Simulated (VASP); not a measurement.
# ScAl3N4 in VASP: a series of runs

The runs below take ScAl3N4 through single point, with PBE.

Everything below comes from runs of VASP 6.6.1. Logs are shortened: lines on timing, memory, paths and dates and some standing lists are left out, and cuts for length are marked.

## (1) The cell of the first run

The structure is cubic, space group Pm-3m (No. 221). Conventional cell: a = 4.222 Å, b = 4.222 Å, c = 4.222 Å, α = 90.00°, β = 90.00°, γ = 90.00°. Sc (site symmetry m-3m) has 6 N at 2.11 Å within 2.8 Å. Al (site symmetry 4/mmm) has 6 N at 2.11 Å within 2.8 Å. Within 2.8 Å of N (site symmetry 4/mmm) lie 2 Sc at 2.11 Å and 4 Al at 2.11 Å. N (site symmetry m-3m) has 6 Al at 2.11 Å within 2.8 Å.

## (2) Single point, PBE

Contents of INCAR:

```
SYSTEM = ScAl3N4
ALGO = Normal
EDIFF = 1E-6
ENCUT = 600
GGA = PE
GGA_COMPAT = .FALSE.
ISIF = 2
ISMEAR = 0
LASPH = .TRUE.
LCHARG = .FALSE.
LREAL = .FALSE.
LWAVE = .FALSE.
NBANDS = 30
NELM = 120
PREC = Accurate
SIGMA = 0.15
```

Contents of KPOINTS:

```
k-points
0
G
  3 3 3
  0 0 0
```

Contents of POSCAR:

```
ScAl3N4
1.0
    4.2216759068      0.0000000000      0.0000000000
    0.0000000000      4.2216759068      0.0000000000
    0.0000000000      0.0000000000      4.2216759068
Sc Al N
1 3 4
Direct
    0.0000000000      0.0000000000      0.0000000000
    0.5000000000      0.0000000000      0.5000000000
    0.5000000000      0.5000000000      0.0000000000
    0.0000000000      0.5000000000      0.5000000000
    0.5000000000      0.0000000000      0.0000000000
    0.5000000000      0.5000000000      0.5000000000
    0.0000000000      0.5000000000      0.0000000000
    0.0000000000      0.0000000000      0.5000000000
```

Potentials or basis: VASP PAW PBE potentials, release 64 (Sc_sv, Al, N).

Run with:

```
$ cat potpaw_PBE.64/Sc_sv/POTCAR potpaw_PBE.64/Al/POTCAR potpaw_PBE.64/N/POTCAR > POTCAR
$ mpirun -np 1 vasp_std > vasp.out
```

OUTCAR:

```text
SYSTEM = ScAl3N4
   EDIFF = 1E-6
   ENCUT = 600
   GGA = PE
   ISIF = 2
   ISMEAR = 0
   LASPH = .TRUE.
   LREAL = .FALSE.
   NELM = 120
   PREC = Accurate

 ion  position               nearest neighbor table
   1  0.000  0.000  0.000-   5 2.11   7 2.11   8 2.11   8 2.11   7 2.11   5 2.11   2 2.99   4 2.99
                             2 2.99   3 2.99   4 2.99   3 2.99   4 2.99   2 2.99   3 2.99   4 2.99
   2  0.500  0.000  0.500-   5 2.11   6 2.11   8 2.11   5 2.11   6 2.11   8 2.11   1 2.99   3 2.99
                             1 2.99   3 2.99   4 2.99   3 2.99   3 2.99   1 2.99   4 2.99   4 2.99
   3  0.500  0.500  0.000-   5 2.11   6 2.11   7 2.11   6 2.11   5 2.11   7 2.11   2 2.99   4 2.99
                             1 2.99   1 2.99   2 2.99   2 2.99   2 2.99   1 2.99   4 2.99   4 2.99
   4  0.000  0.500  0.500-   6 2.11   7 2.11   8 2.11   7 2.11   8 2.11   6 2.11   1 2.99   3 2.99
                             1 2.99   1 2.99   2 2.99   2 2.99   1 2.99   2 2.99   3 2.99   3 2.99
   5  0.500  0.000  0.000-   1 2.11   2 2.11   3 2.11   2 2.11   3 2.11   1 2.11
   6  0.500  0.500  0.500-   2 2.11   3 2.11   4 2.11   3 2.11   2 2.11   4 2.11
   7  0.000  0.500  0.000-   1 2.11   3 2.11   4 2.11   4 2.11   1 2.11   3 2.11
   8  0.000  0.000  0.500-   1 2.11   2 2.11   4 2.11   1 2.11   4 2.11   2 2.11

  LATTYP: Found a simple cubic cell.
 ALAT       =     4.2216759068

  Lattice vectors:

 A1 = (   4.2216759068,   0.0000000000,   0.0000000000)
 A2 = (   0.0000000000,   4.2216759068,   0.0000000000)
 A3 = (   0.0000000000,   0.0000000000,   4.2216759068)

Analysis of symmetry for initial positions (statically):
=====================================================================
 Subroutine PRICEL returns:
 Original cell was already a primitive cell.

 Routine SETGRP: Setting up the symmetry group for a
 simple cubic supercell.

 Subroutine GETGRP returns: Found 48 space group operations
 (whereof 48 operations were pure point group operations)
 out of a pool of 48 trial point group operations.

The static configuration has the point symmetry O_h .

Analysis of symmetry for dynamics (positions and initial velocities):
=====================================================================
 Subroutine PRICEL returns:
 Original cell was already a primitive cell.

 Routine SETGRP: Setting up the symmetry group for a
 simple cubic supercell.

 Subroutine GETGRP returns: Found 48 space group operations
 (whereof 48 operations were pure point group operations)
 out of a pool of 48 trial point group operations.

The dynamic configuration has the point symmetry O_h .

 Subroutine INISYM returns: Found 48 space group operations
 (whereof 48 operations are pure point group operations),
 and found     1 'primitive' translations

----------------------------------------------------------------------------------------

                                     Primitive cell

  volume of cell :      75.2410

  direct lattice vectors                    reciprocal lattice vectors
     4.221675907  0.000000000  0.000000000     0.236872754  0.000000000  0.000000000
     0.000000000  4.221675907  0.000000000     0.000000000  0.236872754  0.000000000
     0.000000000  0.000000000  4.221675907     0.000000000  0.000000000  0.236872754

  length of vectors
     4.221675907  4.221675907  4.221675907     0.236872754  0.236872754  0.236872754

  position of ions in fractional coordinates (direct lattice)
     0.000000000  0.000000000  0.000000000
     0.500000000  0.000000000  0.500000000
     0.500000000  0.500000000  0.000000000
     0.000000000  0.500000000  0.500000000
     0.500000000  0.000000000  0.000000000
     0.500000000  0.500000000  0.500000000
     0.000000000  0.500000000  0.000000000
     0.000000000  0.000000000  0.500000000

  ion indices of the primitive-cell ions
   primitive index   ion index
                 1           1
                 2           2
                 3           3
                 4           4
                 5           5
                 6           6
                 7           7
                 8           8

----------------------------------------------------------------------------------------

 KPOINTS: k-points

Automatic generation of k-mesh.
 Grid dimensions read from file:
 generate k-points for:    3    3    3

 Generating k-lattice:

  Cartesian coordinates                     Fractional coordinates (reciprocal lattice)
     0.078957585  0.000000000  0.000000000     0.333333333  0.000000000  0.000000000
     0.000000000  0.078957585  0.000000000     0.000000000  0.333333333  0.000000000
     0.000000000  0.000000000  0.078957585     0.000000000  0.000000000  0.333333333

  Length of vectors
     0.078957585  0.078957585  0.078957585

  Shift w.r.t. Gamma in fractional coordinates (k-lattice)
     0.000000000  0.000000000  0.000000000

 Subroutine IBZKPT returns following result:
 ===========================================

[... 36 lines left out ...]
   PSTRESS=    0.0 pullay stress
   NELECT =      40.0000    total number of electrons
   NUPDOWN=      -1.0000    fix difference up-down
   EMIN   =  10.00;   EMAX   =-10.00  energy-range for DOS
   EFERMI =   0.00;   METHOD = LEGACY
   ISMEAR =     0;   SIGMA  =   0.15  broadening in eV -4-tet -1-fermi 0-gaus
   EFERMI_NEDOS =   21; number of points for ismear=-14 and -15
   IALGO  =     38    algorithm
   IMIX   =      4    mixing-type and parameters
     AMIX     =   0.40;   BMIX     =  1.00
     AMIX_MAG =   1.60;   BMIX_MAG =  1.00
  volume/ion in A,a.u.               =       9.41        63.47
  Fermi-wavevector in a.u.,A,eV,Ry     =   1.326203  2.506160 23.930115  1.758814
  Thomas-Fermi vector in A             =   2.455607
   LORBIT       =      0    0 simple, 1 ext, 2 COOP (PROOUT), +10 PAW based schemes
   GGA     = PE    functional components
   LHFCALC =     F    Hartree Fock is set to
   AEXX    =    0.0000 exact exchange contribution
   IVDW    =     0    specifies the selected vdW correction
   LEPSILON=     F    determine dielectric tensor
   LRPA    =     F    only Hartree local field effects (RPA)
 non-spin polarized calculation
 Gauss-broadening in eV      SIGMA  =   0.15
  energy-cutoff  :      600.00
  volume of cell :       75.24
 maximum number of plane-waves:      2518
 NGX is ok and might be reduce to    36
   NGX = 17   NGY = 17   NGZ = 17

 number of electron      40.0000008 magnetization

 Free energy of the ion-electron system (eV)
  ---------------------------------------------------
  ext. energy  EPLUGINS =         0.00000000
  ---------------------------------------------------
  free energy    TOTEN  =       -60.63165733 eV

  energy without entropy =      -60.63165733  energy(sigma->0) =      -60.63165733

 E-fermi :   9.2715     XC(G=0): -12.0017

 val. band max:        8.4925872902   @ k =   0.0000   0.0000   0.0000
 cond. band min:      10.5508503550   @ k =   0.0000   0.0000   0.0000
 fundamental gap:      2.0582630648
 Fermi energy:         9.2714778508

 k-point     1 :       0.0000    0.0000    0.0000
  band No.  band energies     occupation
      1     -38.9977      2.00000
      2     -17.8278      2.00000
      3     -17.8278      2.00000
      4     -17.8278      2.00000
      5      -7.9875      2.00000
      6      -5.0702      2.00000
[... 22 lines left out ...]
     29      16.4653      0.00000
     30      16.4653      0.00000

 k-point     2 :       0.3333    0.0000    0.0000
  band No.  band energies     occupation
      1     -38.9965      2.00000
      2     -17.8976      2.00000
      3     -17.8245      2.00000
      4     -17.8245      2.00000
      5      -7.3064      2.00000
      6      -5.7654      2.00000
[... 22 lines left out ...]
     29      16.0755      0.00000
     30      17.6410      0.00000

 k-point     3 :       0.3333    0.3333    0.0000
  band No.  band energies     occupation
      1     -38.9954      2.00000
      2     -17.8932      2.00000
      3     -17.8916      2.00000
      4     -17.8213      2.00000
      5      -6.7104      2.00000
      6      -5.5330      2.00000
[... 22 lines left out ...]
     29      17.0511      0.00000
     30      17.2415      0.00000

 k-point     4 :       0.3333    0.3333    0.3333
  band No.  band energies     occupation
      1     -38.9942      2.00000
      2     -17.8889      2.00000
      3     -17.8868      2.00000
      4     -17.8868      2.00000
      5      -6.2259      2.00000
      6      -5.1947      2.00000
[... 22 lines left out ...]
     29      16.5071      0.00000
     30      17.4325      0.00000

------------------------ aborting loop because EDIFF is reached ----------------------------------------

  FORCE on cell =-STRESS in cart. coord.  units (eV):
  Direction    XX          YY          ZZ          XY          YZ          ZX
  --------------------------------------------------------------------------------------
  -------------------------------------------------------------------------------------
  Total       -0.2397672     -0.2397672     -0.2397672      0.0000000     -0.0000000     -0.0000000
  in kB       -5.1055881     -5.1055881     -5.1055881      0.0000000     -0.0000000     -0.0000000
  external PRESSURE =      -5.1055881 kB  Pullay stress =       0.0000000 kB

 VOLUME and BASIS-vectors are now :
 -----------------------------------------------------------------------------
  energy-cutoff  :      600.00
  volume of cell :       75.24
      direct lattice vectors                 reciprocal lattice vectors
     4.221675907  0.000000000  0.000000000     0.236872754  0.000000000  0.000000000
     0.000000000  4.221675907  0.000000000     0.000000000  0.236872754  0.000000000
     0.000000000  0.000000000  4.221675907     0.000000000  0.000000000  0.236872754

 POSITION                                       TOTAL-FORCE (eV/Angst)
 -----------------------------------------------------------------------------------
      0.00000      0.00000      0.00000         0.000000      0.000000      0.000000
      2.11084      0.00000      2.11084         0.000000      0.000000      0.000000
      2.11084      2.11084      0.00000         0.000000      0.000000      0.000000
      0.00000      2.11084      2.11084         0.000000      0.000000      0.000000
      2.11084      0.00000      0.00000         0.000000      0.000000      0.000000
      2.11084      2.11084      2.11084         0.000000      0.000000      0.000000
      0.00000      2.11084      0.00000         0.000000      0.000000      0.000000
      0.00000      0.00000      2.11084         0.000000      0.000000      0.000000
 -----------------------------------------------------------------------------------
    total drift:                                0.000000     -0.000000     -0.000000

  FREE ENERGIE OF THE ION-ELECTRON SYSTEM (eV)
  ---------------------------------------------------
  free  energy   TOTEN  =       -60.6316573283 eV

  energy  without entropy=      -60.6316573283  energy(sigma->0) =      -60.63165733
```

It took 9.2 s on 1 thread of Intel Xeon 6975P-C (Granite Rapids), shared host; peak memory 0.2 GiB.

Results:

- Free energy: -60.6317 eV
- Pressure: -0.5 GPa
- Band gap on the k mesh: 2.06 eV

Caveat: the k points lie up to 0.50 Å⁻¹ apart; an odd mesh through Γ misses points on the zone boundary, where band edges can lie.

## (3) Single point, PBE

Contents of INCAR:

```
SYSTEM = ScAl3N4
  PREC = Accurate
  ENCUT = 600
  EDIFF = 1E-6
  ISMEAR = 0
  SIGMA = 0.15
  LREAL = .False.
  LASPH = .True.
  NELM = 120
  ALGO = Normal
  ISIF = 2
  LWAVE = .False.
  LCHARG = .True.
  GGA = PE
  LELF = .True.
  LVHAR = .True.
  NBANDS = 30
  GGA_COMPAT = .False.
```

Contents of KPOINTS:

```
Automatic mesh
0
Gamma
  3 3 3
  0 0 0
```

Contents of POSCAR:

```
ScAl3N4
1.0
    4.2198098636      0.0000000000      0.0000000000
    0.0000000000      4.2198098636      0.0000000000
    0.0000000000      0.0000000000      4.2198098636
Sc Al N
1 3 4
Direct
    0.0000000000      0.0000000000      0.0000000000
    0.0000000000      0.5000000000      0.5000000000
    0.5000000000      0.0000000000      0.5000000000
    0.5000000000      0.5000000000      0.0000000000
    0.5000000000      0.0000000000      0.0000000000
    0.5000000000      0.5000000000      0.5000000000
    0.0000000000      0.0000000000      0.5000000000
    0.0000000000      0.5000000000      0.0000000000
```

Potentials or basis: VASP PAW PBE potentials, release 64 (Sc_sv, Al, N).

Run with:

```
$ cat potpaw_PBE.64/Sc_sv/POTCAR potpaw_PBE.64/Al/POTCAR potpaw_PBE.64/N/POTCAR > POTCAR
$ mpirun -np 1 vasp_std > vasp.out
```

Wall time 12 s (1 thread of Intel Xeon 6975P-C (Granite Rapids), shared host); peak memory 0.2 GiB.

It converged, with:

```
Free energy            : -60.6318 eV
Pressure               : -0.2 GPa
Band gap on the k mesh : 2.06 eV
```

Levels at points of the mesh, in eV from the valence-band top:
```
           k point  band 16  band 17  band 18  band 19  band 20  band 21  band 22  band 23  band 24  band 25
(0.00, 0.00, 0.00)    -1.78    -1.78     0.00     0.00     0.00     2.06     2.06     2.06     2.82     2.82
```

Caveat: the k points lie up to 0.50 Å⁻¹ apart; an odd mesh through Γ misses points on the zone boundary, where band edges can lie.

## (4) Single point, PBE

This run uses another cell than the first one, of 9.37 Å³/atom.

Contents of INCAR:

```
SYSTEM = ScAl3N4
  PREC = Accurate
  ENCUT = 600
  EDIFF = 1E-6
  ISMEAR = 0
  SIGMA = 0.15
  LREAL = .FALSE.
  LASPH = .TRUE.
  NELM = 120
  ALGO = Normal
  ISIF = 2
  LWAVE = .FALSE.
  LCHARG = .FALSE.
  GGA = PE
  NBANDS = 30
  GGA_COMPAT = .FALSE.
```

Contents of KPOINTS:

```
Automatic mesh
0
G
  3 3 3
  0 0 0
```

Contents of POSCAR:

```
ScAl3N4
1.0
    4.2170123654      0.0000000000      0.0000000000
    0.0000000000      4.2170123654      0.0000000000
    0.0000000000      0.0000000000      4.2170123654
Sc Al N
1 3 4
Direct
    0.5000000000      0.5000000000      0.5000000000
    0.0000000000      0.0000000000      0.5000000000
    0.0000000000      0.5000000000      0.0000000000
    0.5000000000      0.0000000000      0.0000000000
    0.0000000000      0.0000000000      0.0000000000
    0.5000000000      0.5000000000      0.0000000000
    0.5000000000      0.0000000000      0.5000000000
    0.0000000000      0.5000000000      0.5000000000
```

Run with:

```
$ cat potpaw_PBE.64/Sc_sv/POTCAR potpaw_PBE.64/Al/POTCAR potpaw_PBE.64/N/POTCAR > POTCAR
$ mpirun -np 1 vasp_std > vasp.out
```

It took 10 s on 1 thread of Intel Xeon 6975P-C (Granite Rapids), shared host; peak memory 0.2 GiB.

The run converged. Its results:

```
Free energy            : -60.6318 eV
Pressure               : 0.3 GPa
Band gap on the k mesh : 2.05 eV
```

Levels at points of the mesh, in eV from the valence-band top:
```csv
k point,band 17,band 18,band 19,band 20,band 21,band 22,band 23,band 24
"(0.00, 0.00, 0.00)",-1.79,0.00,0.00,0.00,2.05,2.05,2.05,2.83
```

Caveat: the k points lie up to 0.50 Å⁻¹ apart; an odd mesh through Γ misses points on the zone boundary, where band edges can lie.

## (5) Single point, PBE

This run uses another cell than the first one, of 13.42 Å³/atom.

Contents of INCAR:

```
PREC = Accurate
ENCUT = 600
EDIFF = 1E-6
ISMEAR = 0
SIGMA = 0.15
LREAL = False
LASPH = True
NELM = 120
ALGO = Normal
ISIF = 2
LWAVE = False
LCHARG = False
GGA = PE
NBANDS = 30
GGA_COMPAT = False
```

Contents of KPOINTS:

```
Automatic mesh
0
Gamma
  3 3 3
```

Contents of POSCAR:

```
ScAl3N4
1.0
    4.7522225849      0.0000000000      0.0000000000
    0.0000000000      4.7522225849      0.0000000000
    0.0000000000      0.0000000000      4.7522225849
Sc Al N
1 3 4
Direct
    0.0000000000      0.0000000000      0.0000000000
    0.5000000000      0.0000000000      0.0000000000
    0.0000000000      0.5000000000      0.0000000000
    0.0000000000      0.0000000000      0.5000000000
    0.0000000000      0.5000000000      0.5000000000
    0.5000000000      0.0000000000      0.5000000000
    0.5000000000      0.5000000000      0.0000000000
    0.5000000000      0.5000000000      0.5000000000
```

Run with:

```
$ cat potpaw_PBE.64/Sc_sv/POTCAR potpaw_PBE.64/Al/POTCAR potpaw_PBE.64/N/POTCAR > POTCAR
$ mpirun -np 1 vasp_std > vasp.out
```

Run time: 17 s. Hardware: 1 thread of Intel Xeon 6975P-C (Granite Rapids), shared host; peak memory 0.24 GiB.

Results (log left out):

| Item | Value |
| --- | --- |
| Free energy | -34.8190 eV |
| Pressure | -0.1 GPa |
| Band gap on the k mesh | zero (filled and empty bands touch) |

Levels at points of the mesh, in eV from the Fermi level:
```csv
k point,band 17,band 18,band 19,band 20,band 21,band 22,band 23,band 24
"(0.00, 0.00, 0.00)",-2.38,-2.38,-2.31,-2.31,0.97,0.97,0.97,1.94
```

Caveat: the k points lie up to 0.44 Å⁻¹ apart.

## (6) Single point, PBE

Contents of INCAR:

```
PREC = Accurate
ENCUT = 600
EDIFF = 1E-6
ISMEAR = 0
SIGMA = 0.15
LREAL = F
LASPH = T
NELM = 120
ALGO = Normal
ISIF = 2
LWAVE = F
LCHARG = F
GGA = PE
NBANDS = 30
GGA_COMPAT = F
```

KPOINTS is that of step 5.

Contents of POSCAR:

```
ScAl3N4
1.0
    2.9840385722      1.7228354729      2.4345578144
   -2.9840385722      1.7228354729      2.4345578144
    0.0000000000     -3.4456709458      2.4345578144
Sc Al N
1 3 4
Direct
    0.5000000000      0.5000000000      0.5000000000
    0.0000000000      0.0000000000      0.5000000000
    0.5000000000      0.0000000000      0.0000000000
    0.0000000000      0.5000000000      0.0000000000
    0.5000000000      0.5000000000      0.0000000000
    0.0000000000      0.5000000000      0.5000000000
    0.5000000000      0.0000000000      0.5000000000
    0.0000000000      0.0000000000      0.0000000000
```

Potentials or basis: VASP PAW PBE potentials, release 64 (Sc_sv, Al, N).

Run with:

```
$ cat potpaw_PBE.64/Sc_sv/POTCAR potpaw_PBE.64/Al/POTCAR potpaw_PBE.64/N/POTCAR > POTCAR
$ mpirun -np 1 vasp_std > vasp.out
```

Run time: 17 s. Hardware: 1 thread of Intel Xeon 6975P-C (Granite Rapids), shared host; peak memory 0.2 GiB.

It converged, with:

```
Free energy            : -60.6318 eV
Pressure               : -0.1 GPa
Band gap on the k mesh : 2.05 eV
```

Stress tensor (GPa, compression positive):
```
-0.20  0.00  0.00
 0.00 -0.20  0.00
 0.00  0.00  0.17
```

Levels at points of the mesh, in eV from the valence-band top:
```csv
k point,band 17,band 18,band 19,band 20,band 21,band 22,band 23,band 24
"(0.00, 0.00, 0.00)",-1.78,-0.01,-0.01,0.00,2.05,2.05,2.05,2.82
```

Caveat: the k points lie up to 0.50 Å⁻¹ apart; an odd mesh through Γ misses points on the zone boundary, where band edges can lie.

## (7) Overview

| cell | gap on the mesh (eV) | pressure (GPa) |
| --- | --- | --- |
| a = 4.222 Å, 8 atoms, atomic positions A | 2.06 | -0.5 |
| a = 4.220 Å, 8 atoms, atomic positions A | 2.06 | -0.2 |
| a = 4.217 Å, 8 atoms, atomic positions A | 2.05 | 0.3 |
| a = 4.752 Å, 8 atoms, atomic positions B | none | -0.1 |
| a = 4.219 Å, 8 atoms, atomic positions A | 2.05 | -0.1 |

Alike in all rows: task single point; level PBE; potentials or basis VASP PAW PBE potentials, release 64 (Sc_sv, Al, N); no spin polarisation; k mesh 3 × 3 × 3; cutoff (eV) 600; smearing gaussian 0.15 eV.

Caveats: all runs use coarse meshes; an odd mesh through Γ misses points on the zone boundary, where band edges can lie (at least some runs).

Absolute energies hang on the potentials; compare differences alone.
